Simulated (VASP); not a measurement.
# SnO2 in VASP: further runs

Aim: see how the results for SnO2 move with the level of theory and the settings. Levels: r2SCAN, HSE06. Tasks: single point.

Everything below comes from runs of VASP 6.6.1. Logs are shortened: lines on timing, memory, paths and dates and some standing lists are left out, and cuts for length are marked.

## (1) The cell of the first run

The cell holds a slab with vacuum, 3 atoms: a = 3.001 Å, b = 3.047 Å, c = 28.886 Å, α = 90.00°, β = 90.00°, γ = 119.50°.

## (2) Single point, r2SCAN (uniaxial x strain -2.0%)

POSCAR

```
SnO2
1.0
    3.0008566261      0.0000000000      0.0000000000
   -1.5004283130      2.6518551748      0.0000000000
    0.0000000000      0.0000000000     28.8864204808
Sn O
1 2
Direct
    0.3345361854      0.6690723708      0.3115650832
    0.6660652406      0.3321304813      0.3534883141
    0.6660652406      0.3321304813      0.2696418523
```

INCAR.step1

```
SYSTEM = SnO2
PREC = Accurate
ENCUT = 520
ISMEAR = 0
SIGMA = 0.01
LREAL = .FALSE.
LASPH = .TRUE.
NELM = 80
LDIPOL = .TRUE.
IDIPOL = 3
DIPOL = 0.5 0.5 0.312
NBANDS = 20
GGA = PE
ALGO = Normal
EDIFF = 1E-4
LWAVE = .TRUE.
LCHARG = .FALSE.
```

INCAR.step2

```
SYSTEM = SnO2
PREC = Accurate
ENCUT = 520
EDIFF = 1E-7
ISMEAR = 0
SIGMA = 0.01
LREAL = .FALSE.
LASPH = .TRUE.
NELM = 80
ALGO = Normal
ISIF = 2
LWAVE = .FALSE.
LCHARG = .TRUE.
LDIPOL = .TRUE.
IDIPOL = 3
DIPOL = 0.5 0.5 0.312
METAGGA = R2SCAN
LMIXTAU = .TRUE.
LELF = .TRUE.
LVHAR = .TRUE.
LVACPOTAV = .TRUE.
NBANDS = 20
ISTART = 1
```

KPOINTS

```
Automatic mesh
0
G
  12 12 1
  0 0 0
```

Potentials or basis: VASP PAW PBE potentials, release 64 (Sn_d, O).

Started as:

```bash
$ cat potpaw_PBE.64/Sn_d/POTCAR potpaw_PBE.64/O/POTCAR > POTCAR
$ cp INCAR.step1 INCAR
$ mpirun -np 1 vasp_std > vasp.out
$ cp INCAR.step2 INCAR
$ mpirun -np 1 vasp_std > vasp.out
```

OUTCAR:

```text
SYSTEM = SnO2
   PREC = Accurate
   ENCUT = 520
   EDIFF = 1E-7
   ISMEAR = 0
   LREAL = .FALSE.
   LASPH = .TRUE.
   NELM = 80
   ISIF = 2
   METAGGA = R2SCAN
   ISTART = 1

 ion  position               nearest neighbor table
   1  0.335  0.669  0.312-   2 2.13   3 2.13   2 2.13   3 2.13   2 2.14   3 2.14
   2  0.666  0.332  0.353-   1 2.13   1 2.13   1 2.14
   3  0.666  0.332  0.270-   1 2.13   1 2.13   1 2.14

  LATTYP: Found a base centered orthorhombic cell.
 ALAT       =     3.0008566261
 B/A-ratio  =     1.7673987832
 C/A-ratio  =     9.6260581827

  Lattice vectors:

 A1 = (   1.5004283130,  -2.6518551748,   0.0000000000)
 A2 = (   1.5004283131,   2.6518551748,   0.0000000000)
 A3 = (   0.0000000000,   0.0000000000,  28.8864204808)

Analysis of symmetry for initial positions (statically):
=====================================================================
 Subroutine PRICEL returns:
 Original cell was already a primitive cell.

 Routine SETGRP: Setting up the symmetry group for a
 base centered orthorhombic supercell.

 Subroutine GETGRP returns: Found  4 space group operations
 (whereof  2 operations were pure point group operations)
 out of a pool of  8 trial point group operations.

The static configuration has the point symmetry C_1h.
 The point group associated with its full space group is C_2v.

Analysis of symmetry for dynamics (positions and initial velocities):
=====================================================================
 Subroutine PRICEL returns:
 Original cell was already a primitive cell.

 Routine SETGRP: Setting up the symmetry group for a
 base centered orthorhombic supercell.

 Subroutine GETGRP returns: Found  4 space group operations
 (whereof  2 operations were pure point group operations)
 out of a pool of  8 trial point group operations.

The dynamic configuration has the point symmetry C_1h.
 The point group associated with its full space group is C_2v.

 Subroutine INISYM returns: Found  4 space group operations
 (whereof  2 operations are pure point group operations),
 and found     1 'primitive' translations

----------------------------------------------------------------------------------------

                                     Primitive cell

  volume of cell :     229.8734

  direct lattice vectors                    reciprocal lattice vectors
     3.000856626  0.000000000  0.000000000     0.333238180  0.188547250  0.000000000
    -1.500428313  2.651855175  0.000000000     0.000000000  0.377094500  0.000000000
     0.000000000  0.000000000 28.886420481     0.000000000  0.000000000  0.034618343

  length of vectors
     3.000856626  3.046903509 28.886420481     0.382880856  0.377094500  0.034618343

  position of ions in fractional coordinates (direct lattice)
     0.334536185  0.669072371  0.311565083
     0.666065241  0.332130481  0.353488314
     0.666065241  0.332130481  0.269641852

  ion indices of the primitive-cell ions
   primitive index   ion index
                 1           1
                 2           2
                 3           3

----------------------------------------------------------------------------------------

 KPOINTS: Automatic mesh

Automatic generation of k-mesh.
 Grid dimensions read from file:
 generate k-points for:   12   12    1

 Generating k-lattice:

  Cartesian coordinates                     Fractional coordinates (reciprocal lattice)
     0.027769848  0.015712271  0.000000000     0.083333333  0.000000000  0.000000000
     0.000000000  0.031424542  0.000000000     0.000000000  0.083333333  0.000000000
     0.000000000  0.000000000  0.034618343     0.000000000  0.000000000  1.000000000

  Length of vectors
     0.031906738  0.031424542  0.034618343

  Shift w.r.t. Gamma in fractional coordinates (k-lattice)
     0.000000000  0.000000000  0.000000000

 Subroutine IBZKPT returns following result:
 ===========================================

 Found     43 irreducible k-points:

 Following reciprocal coordinates:
            Coordinates               Weight
  0.000000  0.000000  0.000000      1.000000
  0.083333  0.000000  0.000000      4.000000
  0.166667  0.000000  0.000000      4.000000
  0.250000  0.000000  0.000000      4.000000
  0.333333  0.000000  0.000000      4.000000
  0.416667  0.000000  0.000000      4.000000
[... 16 lines left out ...]
  0.333333  0.166667  0.000000      4.000000
  0.416667  0.166667  0.000000      4.000000
 [... further k-points ...]
   k-points           NKPTS =     43   k-points in BZ     NKDIM =     43   number of bands    NBANDS=     20
   number of dos      NEDOS =    301   number of ions     NIONS =      3
   total plane-waves  NPLWV = 124416
   dimension x,y,z NGX =    24 NGY =   24 NGZ =  216
   dimension x,y,z NGXF=    48 NGYF=   48 NGZF=  432
   ions per type =               1   2
   NGX,Y,Z   is equivalent  to a cutoff of  13.30, 13.09, 12.43 a.u.
   NGXF,Y,Z  is equivalent  to a cutoff of  26.59, 26.19, 24.86 a.u.
 SYSTEM =  SnO2
   PREC   = accura    normal or accurate (medium, high low for compatibility)
   ISTART =      1    job   : 0-new  1-cont  2-samecut
   ICHARG =      0    charge: 1-file 2-atom 10-const
   ISPIN  =      1    spin polarized calculation?
   LNONCOLLINEAR =      F non collinear calculations
   LSORBIT =      F    spin-orbit coupling
   LASPH  =      T    aspherical Exc in radial PAW
   ENCUT  =  520.0 eV  38.22 Ry    6.18 a.u.   5.58  5.67 53.71*2*pi/ulx,y,z
   NELM   =     80;   NELMIN=  2; NELMDL=  0     # of ELM steps
   EDIFF  = 0.1E-06   stopping-criterion for ELM
   LREAL  =      F    real-space projection
   EDIFFG = 0.1E-05   stopping-criterion for IOM
   NSW    =      0    number of steps for IOM
   IBRION =     -1    ionic relax: 0-MD 1-quasi-New 2-CG
   NFREE  =      0    steps in history (QN), initial steepest desc. (CG)
   ISIF   =      2    stress and relaxation
   ISYM   =      2    0-nonsym 1-usesym 2-fastsym
   POTIM  = 0.5000    time-step for ionic-motion
   TEBEG  =    0.0;   TEEND  =   0.0 temperature during run
   PSTRESS=    0.0 pullay stress
   NELECT =      26.0000    total number of electrons
   NUPDOWN=      -1.0000    fix difference up-down
   EMIN   =  10.00;   EMAX   =-10.00  energy-range for DOS
   EFERMI =   0.00;   METHOD = LEGACY
   ISMEAR =     0;   SIGMA  =   0.01  broadening in eV -4-tet -1-fermi 0-gaus
   EFERMI_NEDOS =   21; number of points for ismear=-14 and -15
   IALGO  =     38    algorithm
   IMIX   =      4    mixing-type and parameters
     AMIX     =   0.40;   BMIX     =  1.00
     AMIX_MAG =   1.60;   BMIX_MAG =  1.00
  volume/ion in A,a.u.               =      76.62       517.09
  Fermi-wavevector in a.u.,A,eV,Ry     =   0.791716  1.496127  8.528336  0.626815
  Thomas-Fermi vector in A             =   1.897312
   LORBIT       =      0    0 simple, 1 ext, 2 COOP (PROOUT), +10 PAW based schemes
   METAGGA = R2SCAN    functional components
   LHFCALC =     F    Hartree Fock is set to
   AEXX    =    0.0000 exact exchange contribution
   IVDW    =     0    specifies the selected vdW correction
   LEPSILON=     F    determine dielectric tensor
   LRPA    =     F    only Hartree local field effects (RPA)
 non-spin polarized calculation
 Gauss-broadening in eV      SIGMA  =   0.01
  energy-cutoff  :      520.00
  volume of cell :      229.87
 maximum number of plane-waves:      6243
 NGX is ok and might be reduce to    24
   NGX = 11   NGY = 11   NGZ =107

 dipolmoment           0.000000      0.000000      0.000001 electrons x Angstroem

 number of electron      26.0000006 magnetization

 dipolmoment           0.000000      0.000000     -0.000001 electrons x Angstroem

 Free energy of the ion-electron system (eV)
  ---------------------------------------------------
  ext. energy  EPLUGINS =         0.00000000
  ---------------------------------------------------
  free energy    TOTEN  =       -39.88453051 eV

  energy without entropy =      -39.88453051  energy(sigma->0) =      -39.88453051

 E-fermi :  -6.6014     XC(G=0):  -2.1230

 val. band max:       -6.6501992309   @ k =   0.3333   0.3333   0.0000
 cond. band min:      -5.4794929870   @ k =   0.0000   0.0000   0.0000
 fundamental gap:      1.1707062439
 Fermi energy:        -6.6013609468

 k-point     1 :       0.0000    0.0000    0.0000
  band No.  band energies     occupation
      1     -28.0172      2.00000
      2     -27.9684      2.00000
      3     -27.9367      2.00000
      4     -27.5893      2.00000
      5     -27.5864      2.00000
      6     -26.4312      2.00000
[... 12 lines left out ...]
     19       3.0091      0.00000
     20       3.3292      0.00000

 k-point     2 :       0.0833    0.0000    0.0000
  band No.  band energies     occupation
      1     -28.0752      2.00000
      2     -27.9743      2.00000
      3     -27.8593      2.00000
      4     -27.6632      2.00000
      5     -27.5922      2.00000
      6     -26.3267      2.00000
[... 12 lines left out ...]
     19       3.1623      0.00000
     20       3.4699      0.00000

 k-point     3 :       0.1667    0.0000    0.0000
  band No.  band energies     occupation
      1     -28.2051      2.00000
      2     -27.8983      2.00000
      3     -27.8423      2.00000
      4     -27.7612      2.00000
      5     -27.6075      2.00000
      6     -26.0362      2.00000
[... 12 lines left out ...]
     19       3.2484      0.00000
     20       3.6203      0.00000

 k-point     4 :       0.2500    0.0000    0.0000
  band No.  band energies     occupation
      1     -28.3424      2.00000
      2     -28.0483      2.00000
      3     -27.7906      2.00000
      4     -27.6604      2.00000
      5     -27.6283      2.00000
      6     -25.6160      2.00000
[... 429 lines left out ...]
 k-point    23 :       0.3333    0.1667    0.0000
  band No.  band energies     occupation
      1     -28.4672      2.00000
      2     -28.3347      2.00000
      3     -27.7204      2.00000
      4     -27.7085      2.00000
      5     -27.4988      2.00000
      6     -24.6266      2.00000
[... 12 lines left out ...]
     19       6.4454      0.00000
     20       6.6879      0.00000

 k-point    24 :       0.4167    0.1667    0.0000
  band No.  band energies     occupation
      1     -28.4889      2.00000
      2     -28.3673      2.00000
      3     -27.7281      2.00000
      4     -27.6749      2.00000
      5     -27.4928      2.00000
      6     -24.4827      2.00000
[... 12 lines left out ...]
     19       7.2204      0.00000
     20       8.2174      0.00000

 [... further k-points ...]

------------------------ aborting loop because EDIFF is reached ----------------------------------------

 vacuum level on the upper side and lower side of the slab       (xc-potential included)        -0.018        -0.019

  FORCE on cell =-STRESS in cart. coord.  units (eV):
  Direction    XX          YY          ZZ          XY          YZ          ZX
  --------------------------------------------------------------------------------------
  -------------------------------------------------------------------------------------
  Total        2.2240692      0.9890214      0.2161951      0.0000000      0.0000000      0.0000000
  in kB       15.5013707      6.8933049      1.5068419      0.0000000      0.0000000      0.0000000
  external PRESSURE =       7.9671725 kB  Pullay stress =       0.0000000 kB

 VOLUME and BASIS-vectors are now :
 -----------------------------------------------------------------------------
  energy-cutoff  :      520.00
  volume of cell :      229.87
      direct lattice vectors                 reciprocal lattice vectors
     3.000856626  0.000000000  0.000000000     0.333238180  0.188547250  0.000000000
    -1.500428313  2.651855175  0.000000000     0.000000000  0.377094500  0.000000000
     0.000000000  0.000000000 28.886420481     0.000000000  0.000000000  0.034618343

 POSITION                                       TOTAL-FORCE (eV/Angst)
 -----------------------------------------------------------------------------------
      0.00000      1.77428      9.00000         0.000000      0.010037      0.000000
      1.50043      0.88076     10.21101        -0.000000     -0.005018      0.116616
      1.50043      0.88076      7.78899        -0.000000     -0.005018     -0.116616
 -----------------------------------------------------------------------------------
    total drift:                               -0.000008      0.001010      0.000005

  FREE ENERGIE OF THE ION-ELECTRON SYSTEM (eV)
  ---------------------------------------------------
  free  energy   TOTEN  =       -39.8845305051 eV

  energy  without entropy=      -39.8845305051  energy(sigma->0) =      -39.88453051

 vacuum level on the upper side and lower side of the slab         2.294         2.294
```

It took 52 min on 1 thread of Intel Xeon 8259CL, shared host; peak memory 0.46 GiB.

Results:

```
Free energy                            : -39.8845 eV
Largest force                          : 0.117 eV/Å
Band gap on the k mesh                 : 1.17 eV (least direct gap 1.94 eV)
Ionisation potential of the upper face : 8.94 eV
```

Forces in eV/Å, atoms in the order of the input:
```
Sn   0.000  0.010  0.000
O    0.000 -0.005  0.117
O    0.000 -0.005 -0.117
```

Levels at points of the mesh, in eV from the valence-band top:
| k point | band 11 | band 12 | band 13 | band 14 | band 15 | band 16 |
| --- | --- | --- | --- | --- | --- | --- |
| (0.00, 0.00, 0.00) | -0.88 | -0.79 | -0.77 | 1.17 | 6.89 | 8.92 |
| (0.50, 0.00, 0.00) | -2.90 | -1.04 | -0.07 | 4.72 | 5.27 | 10.68 |
| (0.00, 0.50, 0.00) | -2.71 | -0.93 | -0.08 | 5.03 | 5.15 | 10.92 |

Caveat: the cell differs from its parent crystal (uniaxial x strain -2.0%); the PAW data sets were made with another functional, which shifts forces and pressure a little; spin-orbit coupling is left out, which moves the levels of the heavy elements.

(Continued in part 2 of 2.)
